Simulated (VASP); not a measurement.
# Zr3ZnN3 (R-3m) in VASP: single point with PBE

Aim: the single point of Zr3ZnN3 with PBE.

All numbers are computed with VASP 6.6.1; they aren't measurements. Logs are shortened: lines on timing, memory, paths and dates and some standing lists are left out, and cuts for length are marked.

### Step 1. The cell of the first run

The structure is trigonal, space group R-3m (No. 166). The conventional cell has a = 6.782 Å, b = 6.782 Å, c = 8.421 Å, α = 90.00°, β = 90.00°, γ = 120.00°. Zr (site symmetry 2/m) has 2 Zn at 2.41 Å and 4 N at 2.41 Å within 3.2 Å. Zn (site symmetry -3m) has 6 Zr at 2.41 Å within 3.2 Å. N (site symmetry 2/m) has 4 Zr at 2.41 Å within 3.2 Å.

The cell was generated, and may not be a known phase.

### Step 2. Single point, PBE

Contents of INCAR:

```
  ALGO = Normal
  EDIFF = 1E-6
  ENCUT = 600
  GGA = PE
  GGA_COMPAT = F
  ISIF = 2
  ISMEAR = 0
  LASPH = T
  LCHARG = F
  LREAL = F
  LWAVE = F
  NBANDS = 40
  NELM = 120
  PREC = Accurate
  SIGMA = 0.2
```

Contents of KPOINTS:

```
k-points
0
Gamma
  4 4 4
```

Contents of POSCAR:

```
Zr3ZnN3
1.0
    3.3911994739      1.9579099281      2.8068511891
   -3.3911994739      1.9579099281      2.8068511891
    0.0000000000     -3.9158198593      2.8068511869
Zr Zn N
3 1 3
Direct
    0.5000000000      0.5000000000      0.0000000000
    0.0000000000      0.5000000000      0.5000000000
    0.5000000000      0.0000000000      0.5000000000
    0.5000000000      0.5000000000      0.5000000000
    0.0000000000      0.0000000000      0.5000000000
    0.5000000000      0.0000000000      0.0000000000
    0.0000000000      0.5000000000      0.0000000000
```

Potentials or basis: VASP PAW PBE potentials, release 64 (Zr_sv, Zn, N).

Run with:

```bash
$ cat potpaw_PBE.64/Zr_sv/POTCAR potpaw_PBE.64/Zn/POTCAR potpaw_PBE.64/N/POTCAR > POTCAR
$ mpirun -np 1 vasp_std > vasp.out
```

OUTCAR:

```text
EDIFF = 1E-6
   ENCUT = 600
   GGA = PE
   ISIF = 2
   ISMEAR = 0
   LASPH = T
   LREAL = F
   NELM = 120
   PREC = Accurate

 ion  position               nearest neighbor table
   1  0.500  0.500  0.000-   4 2.41   4 2.41   7 2.41   6 2.41   6 2.41   7 2.41   3 3.39   3 3.39
                             2 3.39   2 3.39   3 3.42   2 3.42   3 3.42   2 3.42
   2  0.000  0.500  0.500-   7 2.41   7 2.41   4 2.41   5 2.41   5 2.41   4 2.41   3 3.39   3 3.39
                             1 3.39   1 3.39   1 3.42   1 3.42   3 3.42   3 3.42
   3  0.500  0.000  0.500-   6 2.41   6 2.41   4 2.41   5 2.41   4 2.41   5 2.41   2 3.39   2 3.39
                             1 3.39   1 3.39   1 3.42   1 3.42   2 3.42   2 3.42
   4  0.500  0.500  0.500-   1 2.41   1 2.41   3 2.41   2 2.41   3 2.41   2 2.41
   5  0.000  0.000  0.500-   2 2.41   3 2.41   2 2.41   3 2.41
   6  0.500  0.000  0.000-   3 2.41   3 2.41   1 2.41   1 2.41
   7  0.000  0.500  0.000-   2 2.41   2 2.41   1 2.41   1 2.41

  LATTYP: Found a trigonal (rhomboedric) cell.
 ALAT       =     4.8178894504
 COS(alpha) =     0.0091155642

  Lattice vectors:

 A1 = (   3.3911994739,   1.9579099281,   2.8068511891)
 A2 = (  -3.3911994739,   1.9579099281,   2.8068511891)
 A3 = (   0.0000000000,  -3.9158198593,   2.8068511869)

Analysis of symmetry for initial positions (statically):
=====================================================================
 Subroutine PRICEL returns:
 Original cell was already a primitive cell.

 Routine SETGRP: Setting up the symmetry group for a
 trigonal (rhombohedral) supercell.

 Subroutine GETGRP returns: Found 12 space group operations
 (whereof 12 operations were pure point group operations)
 out of a pool of 12 trial point group operations.

The static configuration has the point symmetry D_3d.

Analysis of symmetry for dynamics (positions and initial velocities):
=====================================================================
 Subroutine PRICEL returns:
 Original cell was already a primitive cell.

 Routine SETGRP: Setting up the symmetry group for a
 trigonal (rhombohedral) supercell.

 Subroutine GETGRP returns: Found 12 space group operations
 (whereof 12 operations were pure point group operations)
 out of a pool of 12 trial point group operations.

The dynamic configuration has the point symmetry D_3d.

 Subroutine INISYM returns: Found 12 space group operations
 (whereof 12 operations are pure point group operations),
 and found     1 'primitive' translations

[... 97 lines left out ...]
   NFREE  =      0    steps in history (QN), initial steepest desc. (CG)
   ISIF   =      2    stress and relaxation
   ISYM   =      2    0-nonsym 1-usesym 2-fastsym
   POTIM  = 0.5000    time-step for ionic-motion
   TEBEG  =    0.0;   TEEND  =   0.0 temperature during run
   PSTRESS=    0.0 pullay stress
   NELECT =      63.0000    total number of electrons
   NUPDOWN=      -1.0000    fix difference up-down
   EMIN   =  10.00;   EMAX   =-10.00  energy-range for DOS
   EFERMI =   0.00;   METHOD = LEGACY
   ISMEAR =     0;   SIGMA  =   0.20  broadening in eV -4-tet -1-fermi 0-gaus
   EFERMI_NEDOS =   21; number of points for ismear=-14 and -15
   IALGO  =     38    algorithm
   IMIX   =      4    mixing-type and parameters
     AMIX     =   0.40;   BMIX     =  1.00
     AMIX_MAG =   1.60;   BMIX_MAG =  1.00
  volume/ion in A,a.u.               =      15.97       107.80
  Fermi-wavevector in a.u.,A,eV,Ry     =   1.352123  2.555141 24.874660  1.828236
  Thomas-Fermi vector in A             =   2.479488
   LORBIT       =      0    0 simple, 1 ext, 2 COOP (PROOUT), +10 PAW based schemes
   GGA     = PE    functional components
   LHFCALC =     F    Hartree Fock is set to
   AEXX    =    0.0000 exact exchange contribution
   IVDW    =     0    specifies the selected vdW correction
   LEPSILON=     F    determine dielectric tensor
   LRPA    =     F    only Hartree local field effects (RPA)
 non-spin polarized calculation
 Gauss-broadening in eV      SIGMA  =   0.20
  energy-cutoff  :      600.00
  volume of cell :      111.82
 maximum number of plane-waves:      3767
 NGX is ok and might be reduce to    40

 number of electron      62.9999980 magnetization

 Free energy of the ion-electron system (eV)
  ---------------------------------------------------
  ext. energy  EPLUGINS =         0.00000000
  ---------------------------------------------------
  free energy    TOTEN  =       -51.26066197 eV

  energy without entropy =      -51.11129063  energy(sigma->0) =      -51.18597630

 E-fermi :   5.5730     XC(G=0): -10.8514

 val. band max:        5.5418606369   @ k =  -0.2500   0.2500   0.2500
 cond. band min:       5.6077348673   @ k =   0.2500   0.0000   0.0000
 fundamental gap:      0.0658742304
 Fermi energy:         5.5730493762

 k-point     1 :       0.0000    0.0000    0.0000
  band No.  band energies     occupation
      1     -42.6851      2.00000
      2     -42.6129      2.00000
      3     -42.6129      2.00000
      4     -21.0203      2.00000
      5     -21.0040      2.00000
      6     -21.0040      2.00000
[... 548 lines left out ...]
     39      10.3079      0.00000
     40      10.4116      0.00000

------------------------ aborting loop because EDIFF is reached ----------------------------------------

  FORCE on cell =-STRESS in cart. coord.  units (eV):
  Direction    XX          YY          ZZ          XY          YZ          ZX
  --------------------------------------------------------------------------------------
  -------------------------------------------------------------------------------------
  Total        0.4719440      0.4719440     -0.1667858      0.0000000      0.0000000      0.0000000
  in kB        6.7621431      6.7621431     -2.3897534      0.0000000      0.0000000      0.0000000
  external PRESSURE =       3.7115109 kB  Pullay stress =       0.0000000 kB

 VOLUME and BASIS-vectors are now :
 -----------------------------------------------------------------------------
  energy-cutoff  :      600.00
  volume of cell :      111.82
      direct lattice vectors                 reciprocal lattice vectors
     3.391199474  1.957909928  2.806851189     0.147440457  0.085124787  0.118757038
    -3.391199474  1.957909928  2.806851189    -0.147440457  0.085124787  0.118757038
     0.000000000 -3.915819859  2.806851187     0.000000000 -0.170249575  0.118757038

 POSITION                                       TOTAL-FORCE (eV/Angst)
 -----------------------------------------------------------------------------------
      0.00000      1.95791      2.80685        -0.000000      0.000000     -0.000000
     -1.69560     -0.97895      2.80685         0.000000      0.000000      0.000000
      1.69560     -0.97895      2.80685         0.000000      0.000000      0.000000
      0.00000     -0.00000      4.21028        -0.000000     -0.000000      0.000000
      0.00000     -1.95791      1.40343        -0.000000      0.000000     -0.000000
      1.69560      0.97895      1.40343        -0.000000      0.000000     -0.000000
     -1.69560      0.97895      1.40343        -0.000000      0.000000     -0.000000
 -----------------------------------------------------------------------------------
    total drift:                               -0.000000      0.000000     -0.000000

  FREE ENERGIE OF THE ION-ELECTRON SYSTEM (eV)
  ---------------------------------------------------
  free  energy   TOTEN  =       -51.2606619679 eV

  energy  without entropy=      -51.1112906309  energy(sigma->0) =      -51.18597630
```

OSZICAR:

```text
N       E                     dE             d eps       ncg     rms          rms(c)
DAV:   1     0.774757750316E+03    0.77476E+03   -0.33944E+04  1040   0.193E+03
DAV:   2     0.379655888614E+02   -0.73679E+03   -0.70823E+03  1072   0.537E+02
DAV:   3    -0.555667374378E+02   -0.93532E+02   -0.89355E+02  1504   0.170E+02
DAV:   4    -0.620545297386E+02   -0.64878E+01   -0.64311E+01  1592   0.383E+01
DAV:   5    -0.624139494715E+02   -0.35942E+00   -0.35918E+00  1568   0.700E+00    0.296E+01
DAV:   6    -0.593850492859E+02    0.30289E+01   -0.14179E+02  1336   0.450E+01    0.237E+01
DAV:   7    -0.512920532700E+02    0.80930E+01   -0.22625E+01  1432   0.326E+01    0.990E+00
DAV:   8    -0.512482368422E+02    0.43816E-01   -0.28856E+00  1320   0.894E+00    0.178E+00
DAV:   9    -0.512603506788E+02   -0.12114E-01   -0.19752E-01  1624   0.196E+00    0.962E-01
DAV:  10    -0.512606598690E+02   -0.30919E-03   -0.29451E-02  1448   0.140E+00    0.413E-01
DAV:  11    -0.512605789490E+02    0.80920E-04   -0.52599E-03  1416   0.689E-01    0.771E-02
DAV:  12    -0.512606237087E+02   -0.44760E-04   -0.30790E-04  1360   0.945E-02    0.636E-02
DAV:  13    -0.512606539912E+02   -0.30283E-04   -0.96347E-05  1456   0.736E-02    0.914E-03
DAV:  14    -0.512606612752E+02   -0.72840E-05   -0.10970E-05  1288   0.196E-02    0.648E-03
DAV:  15    -0.512606619679E+02   -0.69270E-06   -0.72474E-06  1200   0.120E-02
   1 F= -.51260662E+02 E0= -.51185976E+02  d E =-.149371E+00
```

It took 94 s on 1 thread of Intel Xeon 8481C, shared host; peak memory 0.27 GiB.

What came out:

| Quantity | Value |
| --- | --- |
| Free energy | -51.2607 eV |
| Pressure | 0.4 GPa |
| Band gap on the k mesh | zero (an odd number of electrons rules out a gap without spin polarisation) |

Levels at points of the mesh, in eV from the Fermi level:
| k point | band 29 | band 30 | band 31 | band 32 | band 33 | band 34 | band 35 | band 36 |
| --- | --- | --- | --- | --- | --- | --- | --- | --- |
| (0.00, 0.00, 0.00) | -0.07 | -0.07 | 0.09 | 0.15 | 0.15 | 2.94 | 3.05 | 3.05 |
| (0.50, 0.00, 0.00) | -0.51 | -0.45 | -0.28 | 0.18 | 0.63 | 0.67 | 2.40 | 2.99 |
| (0.50, 0.50, 0.00) | -1.49 | -1.18 | -1.07 | -0.76 | 0.51 | 2.90 | 3.24 | 3.26 |
| (0.50, 0.50, 0.50) | -1.36 | -1.24 | -1.24 | 0.09 | 0.09 | 3.86 | 3.86 | 4.01 |

Caveat: an odd number of electrons without spin polarisation forces a metal; a magnetic or distorted state may lie lower.

The gap in the log of VASP goes by the Fermi energy; the results here count the filled bands.